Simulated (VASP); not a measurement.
# Fe (Im-3m) in VASP: further runs, part 2 of 2

VASP 6.6.1. Earlier steps stand in the parts before.

## (5) Single point, LDA, collinear spin, ferromagnetic start

File INCAR:

```
SYSTEM = Fe
PREC = Accurate
ENCUT = 600
EDIFF = 1E-6
ISMEAR = -1
SIGMA = 0.1
LREAL = .FALSE.
LASPH = .TRUE.
NELM = 200
ALGO = Normal
ISIF = 2
LWAVE = .FALSE.
LCHARG = .FALSE.
ISPIN = 2
MAGMOM = 4
LORBIT = 11
LMAXMIX = 4
NBANDS = 14
GGA_COMPAT = .FALSE.
```

File KPOINTS:

```
regular mesh
0
G
  15 15 15
  0 0 0
```

File POSCAR:

```
Fe
1.0
   -1.4201633300      1.4201633300      1.4201633300
    1.4201633300     -1.4201633300      1.4201633300
    1.4201633300      1.4201633300     -1.4201633300
Fe
1
Direct
    0.0000000000      0.0000000000      0.0000000000
```

Potentials or basis: VASP PAW LDA potentials, release 64 (Fe).

Started as:

```bash
> cat potpaw_LDA.64/Fe/POTCAR > POTCAR
> mpirun -np 1 vasp_std > vasp.out
```

OUTCAR:

```text
SYSTEM = Fe
   PREC = Accurate
   ENCUT = 600
   EDIFF = 1E-6
   ISMEAR = -1
   LREAL = .FALSE.
   LASPH = .TRUE.
   NELM = 200
   ISIF = 2
   ISPIN = 2
   LORBIT = 11

 ion  position               nearest neighbor table
   1  0.000  0.000  0.000-

  LATTYP: Found a body centered cubic cell.
 ALAT       =     2.8403266600

  Lattice vectors:

 A1 = (  -1.4201633300,   1.4201633300,   1.4201633300)
 A2 = (   1.4201633300,  -1.4201633300,   1.4201633300)
 A3 = (   1.4201633300,   1.4201633300,  -1.4201633300)

Analysis of symmetry for initial positions (statically):
=====================================================================
 Subroutine PRICEL returns:
 Original cell was already a primitive cell.

 Routine SETGRP: Setting up the symmetry group for a
 body centered cubic supercell.

 Subroutine GETGRP returns: Found 48 space group operations
 (whereof 48 operations were pure point group operations)
 out of a pool of 48 trial point group operations.

The static configuration has the point symmetry O_h .

Analysis of symmetry for dynamics (positions and initial velocities):
=====================================================================
 Subroutine PRICEL returns:
 Original cell was already a primitive cell.

 Routine SETGRP: Setting up the symmetry group for a
 body centered cubic supercell.

 Subroutine GETGRP returns: Found 48 space group operations
 (whereof 48 operations were pure point group operations)
 out of a pool of 48 trial point group operations.

The dynamic configuration has the point symmetry O_h .

Analysis of structural, dynamic, and magnetic symmetry:
=====================================================================
 Subroutine PRICEL returns:
 Original cell was already a primitive cell.

 Routine SETGRP: Setting up the symmetry group for a
 body centered cubic supercell.

 Subroutine GETGRP returns: Found 48 space group operations
 (whereof 48 operations were pure point group operations)
 out of a pool of 48 trial point group operations.

The overall configuration has the point symmetry O_h .

 Subroutine INISYM returns: Found 48 space group operations
 (whereof 48 operations are pure point group operations),
 and found     1 'primitive' translations

----------------------------------------------------------------------------------------

                                     Primitive cell

  volume of cell :      11.4571

  direct lattice vectors                    reciprocal lattice vectors
    -1.420163330  1.420163330  1.420163330     0.000000000  0.352072180  0.352072180
     1.420163330 -1.420163330  1.420163330     0.352072180  0.000000000  0.352072180
     1.420163330  1.420163330 -1.420163330     0.352072180  0.352072180  0.000000000

  length of vectors
     2.459795043  2.459795043  2.459795043     0.497905252  0.497905252  0.497905252

  position of ions in fractional coordinates (direct lattice)
     0.000000000  0.000000000  0.000000000

  ion indices of the primitive-cell ions
   primitive index   ion index
                 1           1

----------------------------------------------------------------------------------------

 KPOINTS: regular mesh

Automatic generation of k-mesh.
 Grid dimensions read from file:
 generate k-points for:   15   15   15

 Generating k-lattice:

  Cartesian coordinates                     Fractional coordinates (reciprocal lattice)
     0.000000000  0.023471479  0.023471479     0.066666667  0.000000000  0.000000000
     0.023471479  0.000000000  0.023471479     0.000000000  0.066666667  0.000000000
     0.023471479  0.023471479  0.000000000     0.000000000  0.000000000  0.066666667

[... 65 lines left out ...]
   TEBEG  =    0.0;   TEEND  =   0.0 temperature during run
   PSTRESS=    0.0 pullay stress
   NELECT =       8.0000    total number of electrons
   NUPDOWN=      -1.0000    fix difference up-down
   EMIN   =  10.00;   EMAX   =-10.00  energy-range for DOS
   EFERMI =   0.00;   METHOD = LEGACY
   ISMEAR =    -1;   SIGMA  =   0.10  broadening in eV -4-tet -1-fermi 0-gaus
   EFERMI_NEDOS =   21; number of points for ismear=-14 and -15
   IALGO  =     38    algorithm
   IMIX   =      4    mixing-type and parameters
     AMIX     =   0.40;   BMIX     =  1.00
     AMIX_MAG =   1.60;   BMIX_MAG =  1.00
  volume/ion in A,a.u.               =      11.46        77.32
  Fermi-wavevector in a.u.,A,eV,Ry     =   1.452379  2.744598 28.700182  2.109404
  Thomas-Fermi vector in A             =   2.569767
   LORBIT       =     11    0 simple, 1 ext, 2 COOP (PROOUT), +10 PAW based schemes
   GGA     = CA    functional components
   LHFCALC =     F    Hartree Fock is set to
   AEXX    =    0.0000 exact exchange contribution
   IVDW    =     0    specifies the selected vdW correction
   LEPSILON=     F    determine dielectric tensor
   LRPA    =     F    only Hartree local field effects (RPA)
 spin polarized calculation
  energy-cutoff  :      600.00
  volume of cell :       11.46
 maximum number of plane-waves:       394
   NGX =  9   NGY =  9   NGZ =  9

 number of electron       8.0000004 magnetization       2.1255107

 Free energy of the ion-electron system (eV)
  ---------------------------------------------------
  ext. energy  EPLUGINS =         0.00000000
  ---------------------------------------------------
  free energy    TOTEN  =        -9.16708210 eV

  energy without entropy =       -9.13297168  energy(sigma->0) =       -9.15002689

 E-fermi :   5.6246     XC(G=0): -13.3693

 val. band max:        5.6161110300   @ k =  -0.4667   0.4667   0.2667
 cond. band min:       5.6307773990   @ k =  -0.4000   0.4667   0.0667
 fundamental gap:      0.0146663690
 Fermi energy:         5.6246219693

 spin component 1

 k-point     1 :       0.0000    0.0000    0.0000
  band No.  band energies     occupation
      1      -2.8795      1.00000
      2       3.3344      1.00000
      3       3.3344      1.00000
      4       3.3344      1.00000
      5       4.6711      0.99993
      6       4.6711      0.99993
      7      30.3812      0.00000
      8      30.3812      0.00000
      9      30.3812      0.00000
     10      35.4637      0.00000
     11      35.4637      0.00000
     12      37.5791      0.00000
     13      37.5791      0.00000
     14      37.5791      0.00000
[... 379 lines left out ...]
      3       3.3586      1.00000
      4       4.6861      0.99992
      5       5.1659      0.98992
      6       9.4096      0.00000
      7      13.0485      0.00000
      8      18.1662      0.00000
      9      24.5748      0.00000
     10      31.5609      0.00000
     11      36.1694      0.00000
     12      39.2224      0.00000
     13      43.1729      0.00000
     14      49.2047      0.00000

 [... further k-points ...]

 spin component 2

 k-point     1 :       0.0000    0.0000    0.0000
  band No.  band energies     occupation
      1      -2.5102      1.00000
      2       5.0800      0.99570
      3       5.0800      0.99570
      4       5.0800      0.99570
      5       6.9016      0.00000
      6       6.9016      0.00000
      7      30.5310      0.00000
      8      30.5310      0.00000
      9      30.5310      0.00000
     10      35.9221      0.00000
     11      35.9221      0.00000
     12      38.3932      0.00000
     13      38.3932      0.00000
     14      38.3932      0.00000
[... 379 lines left out ...]
      3       4.6726      0.99993
      4       6.7901      0.00001
      5       7.2738      0.00000
      6      10.6240      0.00000
      7      14.2371      0.00000
      8      18.9170      0.00000
      9      25.1544      0.00000
     10      32.0809      0.00000
     11      36.5510      0.00000
     12      39.8531      0.00000
     13      43.9736      0.00000
     14      49.4820      0.00000

 [... further k-points ...]
[... 5 lines left out ...]
  --------------------------------------------------------------------------------------
  -------------------------------------------------------------------------------------
  Total       -1.4256433     -1.4256433     -1.4256433      0.0000000     -0.0000000      0.0000000
  in kB     -199.3639297   -199.3639297   -199.3639297      0.0000000     -0.0000000      0.0000000
  external PRESSURE =    -199.3639297 kB  Pullay stress =       0.0000000 kB

 VOLUME and BASIS-vectors are now :
 -----------------------------------------------------------------------------
  energy-cutoff  :      600.00
  volume of cell :       11.46
      direct lattice vectors                 reciprocal lattice vectors
    -1.420163330  1.420163330  1.420163330     0.000000000  0.352072180  0.352072180
     1.420163330 -1.420163330  1.420163330     0.352072180  0.000000000  0.352072180
     1.420163330  1.420163330 -1.420163330     0.352072180  0.352072180  0.000000000

 POSITION                                       TOTAL-FORCE (eV/Angst)
 -----------------------------------------------------------------------------------
      0.00000      0.00000      0.00000         0.000000      0.000000      0.000000
 -----------------------------------------------------------------------------------
    total drift:                                0.000000     -0.000000      0.000000

  FREE ENERGIE OF THE ION-ELECTRON SYSTEM (eV)
  ---------------------------------------------------
  free  energy   TOTEN  =        -9.1670820953 eV

  energy  without entropy=       -9.1329716798  energy(sigma->0) =       -9.15002689

 total charge

# of ion       s       p       d       tot
------------------------------------------
    1        0.484   0.526   6.252   7.263

 magnetization (x)

# of ion       s       p       d       tot
------------------------------------------
    1       -0.011  -0.035   2.149   2.104
```

stdout:

```text
POSCAR found type information on POSCAR Fe
 POSCAR found :  1 types and       1 ions
 scaLAPACK will be used
 LDA part: xc-table for (Slater(with rela. corr.)+CA(PZ))
 , standard interpolation
 POSCAR, INCAR and KPOINTS ok, starting setup
 FFT: planning ... GRIDC
 FFT: planning ... GRID_SOFT
 FFT: planning ... GRID
 WAVECAR not read
 entering main loop
```

Run time: 31 s. Hardware: 1 thread of Intel Xeon 8481C, shared host; peak memory 0.15 GiB.

Results:

| Quantity | Value |
| --- | --- |
| Free energy | -9.1671 eV |
| Pressure | -19.9 GPa |
| Net moment | 2.13 μB per cell |
| Site moments | Fe +2.10 μB |
| Valence electrons inside the program's atomic spheres | Fe 7.26 |

Levels at points of the mesh, in eV from the Fermi level:
Spin up:
```tsv
k point	band 2	band 3	band 4	band 5	band 6	band 7	band 8	band 9
(0.00, 0.00, 0.00)	-2.29	-2.29	-2.29	-0.95	-0.95	24.76	24.76	24.76
```
Spin down:
```
           k point  band 1  band 2  band 3  band 4  band 5  band 6  band 7
(0.00, 0.00, 0.00)   -8.13   -0.54   -0.54   -0.54    1.28    1.28   24.91
```

Caveat: the cell stands under tension.
